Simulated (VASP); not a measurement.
# HfB3N (Pmn2_1) in VASP: single point with PBE

Aim: the single point of HfB3N with PBE.

All numbers are computed with VASP 6.6.1; they aren't measurements. Logs are shortened: lines on timing, memory, paths and dates and some standing lists are left out, and cuts for length are marked.

### 1 The cell of the first run

The structure is orthorhombic, space group Pmn2_1 (No. 31). Conventional cell: a = 3.132 Å, b = 5.240 Å, c = 5.920 Å, α = 90.00°, β = 90.00°, γ = 90.00°. Hf (site symmetry m) has 3 N at 2.21 to 2.35 Å and 9 B at 2.41 to 2.66 Å within 2.9 Å. B (site symmetry m) has 1 N at 1.73 Å and 4 B at 1.81 to 2.12 Å within 2.3 Å. B (site symmetry m) has 1 N at 1.36 Å and 2 B at 1.67 to 1.87 Å within 1.9 Å. Within 2.2 Å of B (site symmetry m) lie 4 B at 1.67 to 2.12 Å. Within 1.8 Å of N (site symmetry m) lie 2 B at 1.36 to 1.73 Å.

### 2 Single point, PBE

INCAR

```
  ALGO = Normal
  EDIFF = 1E-6
  ENCUT = 600
  GGA = PE
  GGA_COMPAT = False
  ISIF = 2
  ISMEAR = 0
  LASPH = True
  LCHARG = False
  LREAL = False
  LWAVE = False
  NBANDS = 35
  NELM = 120
  PREC = Accurate
  SIGMA = 0.2
```

KPOINTS

```
k-points
0
Gamma
  5 3 3
```

POSCAR

```
HfB3N
1.0
    3.1319797866      0.0000000000      0.0000000000
    0.0000000000      5.2398196755      0.0000000000
    0.0000000000      0.0000000000      5.9197289299
Hf B N
2 6 2
Direct
    0.0000000000      0.8131283231      0.0006896659
    0.5000000000      0.1868716769      0.5006896659
    0.5000000000      0.4423399119      0.8462700536
    0.5000000000      0.2070140902      0.0834597044
    0.5000000000      0.4979828161      0.2006088763
    0.0000000000      0.7929859098      0.5834597044
    0.0000000000      0.5020171839      0.7006088763
    0.0000000000      0.5576600881      0.3462700536
    0.5000000000      0.1135366559      0.8689716998
    0.0000000000      0.8864633441      0.3689716998
```

Potentials or basis: VASP PAW PBE potentials, release 64 (Hf_pv, B, N).

Run with:

```sh
$ cat potpaw_PBE.64/Hf_pv/POTCAR potpaw_PBE.64/B/POTCAR potpaw_PBE.64/N/POTCAR > POTCAR
$ mpirun -np 1 vasp_std > vasp.out
```

OUTCAR:

```text
EDIFF = 1E-6
   ENCUT = 600
   GGA = PE
   ISIF = 2
   ISMEAR = 0
   LASPH = True
   LREAL = False
   NELM = 120
   PREC = Accurate

 ion  position               nearest neighbor table
   1  0.000  0.813  0.001-  10 2.21   9 2.35   9 2.35   7 2.41   8 2.44   6 2.47   5 2.57   5 2.57
                             4 2.64   4 2.64   3 2.66   3 2.66
   2  0.500  0.187  0.501-   9 2.21  10 2.35  10 2.35   5 2.41   3 2.44   4 2.47   7 2.57   7 2.57
                             6 2.64   6 2.64   8 2.66   8 2.66
   3  0.500  0.442  0.846-   9 1.73   7 1.81   7 1.81   4 1.87   5 2.12   2 2.44   1 2.66   1 2.66

   4  0.500  0.207  0.083-   9 1.36   5 1.67   3 1.87   2 2.47   1 2.64   1 2.64
   5  0.500  0.498  0.201-   4 1.67   8 1.81   8 1.81   3 2.12   2 2.41   1 2.57   1 2.57
   6  0.000  0.793  0.583-  10 1.36   7 1.67   8 1.87   1 2.47   2 2.64   2 2.64
   7  0.000  0.502  0.701-   6 1.67   3 1.81   3 1.81   8 2.12   1 2.41   2 2.57   2 2.57
   8  0.000  0.558  0.346-  10 1.73   5 1.81   5 1.81   6 1.87   7 2.12   1 2.44   2 2.66   2 2.66

   9  0.500  0.114  0.869-   4 1.36   3 1.73   2 2.21   1 2.35   1 2.35
  10  0.000  0.886  0.369-   6 1.36   8 1.73   1 2.21   2 2.35   2 2.35

  LATTYP: Found a simple orthorhombic cell.
 ALAT       =     3.1319797866
 B/A-ratio  =     1.6730055851
 C/A-ratio  =     1.8900916779

  Lattice vectors:

 A1 = (   3.1319797866,   0.0000000000,   0.0000000000)
 A2 = (   0.0000000000,   5.2398196755,   0.0000000000)
 A3 = (   0.0000000000,   0.0000000000,   5.9197289299)

Analysis of symmetry for initial positions (statically):
=====================================================================
 Subroutine PRICEL returns:
 Original cell was already a primitive cell.

 Routine SETGRP: Setting up the symmetry group for a
 simple orthorhombic supercell.

 Subroutine GETGRP returns: Found  4 space group operations
 (whereof  2 operations were pure point group operations)
 out of a pool of  8 trial point group operations.

The static configuration has the point symmetry C_1h.
 The point group associated with its full space group is C_2v.

Analysis of symmetry for dynamics (positions and initial velocities):
=====================================================================
 Subroutine PRICEL returns:
 Original cell was already a primitive cell.

 Routine SETGRP: Setting up the symmetry group for a
 simple orthorhombic supercell.

 Subroutine GETGRP returns: Found  4 space group operations
 (whereof  2 operations were pure point group operations)
 out of a pool of  8 trial point group operations.

The dynamic configuration has the point symmetry C_1h.
 The point group associated with its full space group is C_2v.

 Subroutine INISYM returns: Found  4 space group operations
 (whereof  2 operations are pure point group operations),
 and found     1 'primitive' translations

----------------------------------------------------------------------------------------

                                     Primitive cell

  volume of cell :      97.1487

  direct lattice vectors                    reciprocal lattice vectors
     3.131979787  0.000000000  0.000000000     0.319286863  0.000000000  0.000000000
     0.000000000  5.239819675  0.000000000     0.000000000  0.190846262  0.000000000
     0.000000000  0.000000000  5.919728930     0.000000000  0.000000000  0.168926654

  length of vectors
     3.131979787  5.239819675  5.919728930     0.319286863  0.190846262  0.168926654

  position of ions in fractional coordinates (direct lattice)
     0.000000000  0.813128323  0.000689666
     0.500000000  0.186871677  0.500689666
     0.500000000  0.442339912  0.846270054
     0.500000000  0.207014090  0.083459704
     0.500000000  0.497982816  0.200608876
     0.000000000  0.792985910  0.583459704
     0.000000000  0.502017184  0.700608876
     0.000000000  0.557660088  0.346270054
     0.500000000  0.113536656  0.868971700
     0.000000000  0.886463344  0.368971700

  ion indices of the primitive-cell ions
   primitive index   ion index
                 1           1
                 2           2
                 3           3
                 4           4
                 5           5
                 6           6
                 7           7
                 8           8
                 9           9
                10          10

----------------------------------------------------------------------------------------

 KPOINTS: k-points

Automatic generation of k-mesh.
 Grid dimensions read from file:
 generate k-points for:    5    3    3

 Generating k-lattice:

  Cartesian coordinates                     Fractional coordinates (reciprocal lattice)
     0.063857373  0.000000000  0.000000000     0.200000000  0.000000000  0.000000000
     0.000000000  0.063615421  0.000000000     0.000000000  0.333333333  0.000000000
     0.000000000  0.000000000  0.056308885     0.000000000  0.000000000  0.333333333

  Length of vectors
     0.063857373  0.063615421  0.056308885

  Shift w.r.t. Gamma in fractional coordinates (k-lattice)
     0.000000000  0.000000000  0.000000000

 Subroutine IBZKPT returns following result:
 ===========================================

 Found     12 irreducible k-points:

 Following reciprocal coordinates:
            Coordinates               Weight
  0.000000  0.000000  0.000000      1.000000
  0.200000  0.000000  0.000000      2.000000
  0.400000  0.000000  0.000000      2.000000
  0.000000  0.333333  0.000000      2.000000
  0.200000  0.333333  0.000000      4.000000
  0.400000  0.333333  0.000000      4.000000
  0.000000  0.000000  0.333333      2.000000
  0.200000  0.000000  0.333333      4.000000
  0.400000  0.000000  0.333333      4.000000
  0.000000  0.333333  0.333333      4.000000
  0.200000  0.333333  0.333333      8.000000
  0.400000  0.333333  0.333333      8.000000
   k-points           NKPTS =     12   k-points in BZ     NKDIM =     12   number of bands    NBANDS=     35
   number of dos      NEDOS =    301   number of ions     NIONS =     10
   total plane-waves  NPLWV =  56448
   dimension x,y,z NGX =    28 NGY =   42 NGZ =   48
   dimension x,y,z NGXF=    56 NGYF=   84 NGZF=   96
   ions per type =               2   6   2
   NGX,Y,Z   is equivalent  to a cutoff of  14.86, 13.33, 13.48 a.u.
   NGXF,Y,Z  is equivalent  to a cutoff of  29.72, 26.65, 26.96 a.u.
 SYSTEM =  unknown system
   PREC   = accura    normal or accurate (medium, high low for compatibility)
   ISTART =      0    job   : 0-new  1-cont  2-samecut
   ICHARG =      2    charge: 1-file 2-atom 10-const
   ISPIN  =      1    spin polarized calculation?
   LNONCOLLINEAR =      F non collinear calculations
   LSORBIT =      F    spin-orbit coupling
   LASPH  =      T    aspherical Exc in radial PAW
   ENCUT  =  600.0 eV  44.10 Ry    6.64 a.u.   6.26 10.47 11.82*2*pi/ulx,y,z
   NELM   =    120;   NELMIN=  2; NELMDL= -5     # of ELM steps
   EDIFF  = 0.1E-05   stopping-criterion for ELM
   LREAL  =      F    real-space projection
   EDIFFG = 0.1E-04   stopping-criterion for IOM
   NSW    =      0    number of steps for IOM
   IBRION =     -1    ionic relax: 0-MD 1-quasi-New 2-CG
   NFREE  =      0    steps in history (QN), initial steepest desc. (CG)
   ISIF   =      2    stress and relaxation
   ISYM   =      2    0-nonsym 1-usesym 2-fastsym
   POTIM  = 0.5000    time-step for ionic-motion
   TEBEG  =    0.0;   TEEND  =   0.0 temperature during run
   PSTRESS=    0.0 pullay stress
   NELECT =      48.0000    total number of electrons
   NUPDOWN=      -1.0000    fix difference up-down
   EMIN   =  10.00;   EMAX   =-10.00  energy-range for DOS
   EFERMI =   0.00;   METHOD = LEGACY
   ISMEAR =     0;   SIGMA  =   0.20  broadening in eV -4-tet -1-fermi 0-gaus
   EFERMI_NEDOS =   21; number of points for ismear=-14 and -15
   IALGO  =     38    algorithm
   IMIX   =      4    mixing-type and parameters
     AMIX     =   0.40;   BMIX     =  1.00
     AMIX_MAG =   1.60;   BMIX_MAG =  1.00
  volume/ion in A,a.u.               =       9.71        65.56
  Fermi-wavevector in a.u.,A,eV,Ry     =   1.294224  2.445729 22.789982  1.675016
  Thomas-Fermi vector in A             =   2.425821
   LORBIT       =      0    0 simple, 1 ext, 2 COOP (PROOUT), +10 PAW based schemes
   GGA     = PE    functional components
   LHFCALC =     F    Hartree Fock is set to
   AEXX    =    0.0000 exact exchange contribution
   IVDW    =     0    specifies the selected vdW correction
   LEPSILON=     F    determine dielectric tensor
   LRPA    =     F    only Hartree local field effects (RPA)
 non-spin polarized calculation
 Gauss-broadening in eV      SIGMA  =   0.20
  energy-cutoff  :      600.00
  volume of cell :       97.15
 maximum number of plane-waves:      3257
 NGX is ok and might be reduce to    28

 number of electron      47.9999999 magnetization

 Free energy of the ion-electron system (eV)
  ---------------------------------------------------
  ext. energy  EPLUGINS =         0.00000000
  ---------------------------------------------------
  free energy    TOTEN  =       -79.33115850 eV

  energy without entropy =      -79.28181492  energy(sigma->0) =      -79.30648671

 E-fermi :   6.4800     XC(G=0): -11.7994

 val. band max:        6.4628563290   @ k =   0.2000   0.3333   0.3333
 cond. band min:       6.5484808203   @ k =   0.0000   0.3333   0.3333
 fundamental gap:      0.0856244913
 Fermi energy:         6.4800187602

 k-point     1 :       0.0000    0.0000    0.0000
  band No.  band energies     occupation
      1     -24.5812      2.00000
      2     -24.5680      2.00000
      3     -24.5209      2.00000
      4     -24.4693      2.00000
      5     -24.2089      2.00000
      6     -24.1922      2.00000
[... 27 lines left out ...]
     34      11.8074      0.00000
     35      12.0317      0.00000

 k-point     2 :       0.2000    0.0000    0.0000
  band No.  band energies     occupation
      1     -24.5519      2.00000
      2     -24.5397      2.00000
      3     -24.4949      2.00000
      4     -24.4565      2.00000
      5     -24.3914      2.00000
      6     -24.3772      2.00000
[... 27 lines left out ...]
     34      12.2274      0.00000
     35      12.6580      0.00000

 k-point     3 :       0.4000    0.0000    0.0000
  band No.  band energies     occupation
      1     -24.6767      2.00000
      2     -24.6741      2.00000
      3     -24.4962      2.00000
      4     -24.4862      2.00000
      5     -24.4508      2.00000
      6     -24.4392      2.00000
[... 27 lines left out ...]
     34      11.5010      0.00000
     35      12.6220      0.00000

 k-point     4 :       0.0000    0.3333    0.0000
  band No.  band energies     occupation
      1     -24.5755      2.00000
      2     -24.5652      2.00000
      3     -24.5300      2.00000
      4     -24.4740      2.00000
      5     -24.2075      2.00000
      6     -24.1933      2.00000
[... 27 lines left out ...]
     34      11.4934      0.00000
     35      11.5844      0.00000

 k-point     5 :       0.2000    0.3333    0.0000
  band No.  band energies     occupation
      1     -24.5474      2.00000
      2     -24.5384      2.00000
      3     -24.5022      2.00000
      4     -24.4601      2.00000
      5     -24.3903      2.00000
      6     -24.3770      2.00000
[... 182 lines left out ...]
 k-point    10 :       0.0000    0.3333    0.3333
  band No.  band energies     occupation
      1     -24.5860      2.00000
      2     -24.5761      2.00000
      3     -24.5046      2.00000
      4     -24.4786      2.00000
      5     -24.2040      2.00000
      6     -24.1969      2.00000
[... 27 lines left out ...]
     34      11.4319      0.00000
     35      11.7651      0.00000

 k-point    11 :       0.2000    0.3333    0.3333
  band No.  band energies     occupation
      1     -24.5552      2.00000
      2     -24.5478      2.00000
      3     -24.4841      2.00000
      4     -24.4641      2.00000
      5     -24.3857      2.00000
      6     -24.3791      2.00000
[... 27 lines left out ...]
     34      11.7836      0.00000
     35      12.3823      0.00000

 k-point    12 :       0.4000    0.3333    0.3333
  band No.  band energies     occupation
      1     -24.6779      2.00000
      2     -24.6771      2.00000
      3     -24.4935      2.00000
      4     -24.4885      2.00000
      5     -24.4476      2.00000
      6     -24.4410      2.00000
[... 27 lines left out ...]
     34      11.9461      0.00000
     35      12.3512      0.00000

------------------------ aborting loop because EDIFF is reached ----------------------------------------

  FORCE on cell =-STRESS in cart. coord.  units (eV):
  Direction    XX          YY          ZZ          XY          YZ          ZX
  --------------------------------------------------------------------------------------
  -------------------------------------------------------------------------------------
  Total       -0.3964217     -0.4918065     -0.5031320      0.0000000      0.0000000      0.0000000
  in kB       -6.5377886     -8.1108760     -8.2976564      0.0000000      0.0000000      0.0000000
  external PRESSURE =      -7.6487737 kB  Pullay stress =       0.0000000 kB

 VOLUME and BASIS-vectors are now :
 -----------------------------------------------------------------------------
  energy-cutoff  :      600.00
  volume of cell :       97.15
      direct lattice vectors                 reciprocal lattice vectors
     3.131979787  0.000000000  0.000000000     0.319286863  0.000000000  0.000000000
     0.000000000  5.239819675  0.000000000     0.000000000  0.190846262  0.000000000
     0.000000000  0.000000000  5.919728930     0.000000000  0.000000000  0.168926654

 POSITION                                       TOTAL-FORCE (eV/Angst)
 -----------------------------------------------------------------------------------
      0.00000      4.26065      0.00408         0.000000      0.054203      0.026158
      1.56599      0.97917      2.96395         0.000000     -0.054203      0.026158
      1.56599      2.31778      5.00969         0.000000     -0.013026     -0.003643
      1.56599      1.08472      0.49406         0.000000      0.044127      0.138173
      1.56599      2.60934      1.18755         0.000000     -0.005530     -0.017362
      0.00000      4.15510      3.45392         0.000000     -0.044127      0.138173
      0.00000      2.63048      4.14741         0.000000      0.005530     -0.017362
      0.00000      2.92204      2.04982         0.000000      0.013026     -0.003643
      1.56599      0.59491      5.14408         0.000000     -0.032387     -0.143327
      0.00000      4.64491      2.18421         0.000000      0.032387     -0.143327
 -----------------------------------------------------------------------------------
    total drift:                                0.000000      0.000000     -0.000778

  FREE ENERGIE OF THE ION-ELECTRON SYSTEM (eV)
  ---------------------------------------------------
  free  energy   TOTEN  =       -79.3311584963 eV

  energy  without entropy=      -79.2818149227  energy(sigma->0) =      -79.30648671
```

It took 59 s on 1 thread of Intel Xeon 8481C, shared host; peak memory 0.24 GiB.

What came out:

| Quantity | Value |
| --- | --- |
| Free energy | -79.3312 eV |
| Pressure | -0.8 GPa |
| Largest force | 0.147 eV/Å |
| Band gap on the k mesh | zero (bands 24 and 25 overlap by 0.10 eV) |

Forces on the atoms (eV/Å):
```
Hf   0.000  0.054  0.026
Hf   0.000 -0.054  0.026
B    0.000 -0.013 -0.004
B    0.000  0.044  0.138
B    0.000 -0.006 -0.017
B    0.000 -0.044  0.138
B    0.000  0.006 -0.017
B    0.000  0.013 -0.004
N    0.000 -0.032 -0.143
N    0.000  0.032 -0.143
```

Levels at points of the mesh, in eV from the Fermi level:
| k point | band 22 | band 23 | band 24 | band 25 | band 26 | band 27 |
| --- | --- | --- | --- | --- | --- | --- |
| (0.00, 0.00, 0.00) | -1.38 | -1.24 | -0.59 | 0.24 | 0.31 | 1.91 |

Caveat: the k points lie up to 0.40 Å⁻¹ apart; spin-orbit coupling is left out, which moves the levels of the heavy elements.

The gap in the log of VASP goes by the Fermi energy; the results here count the filled bands.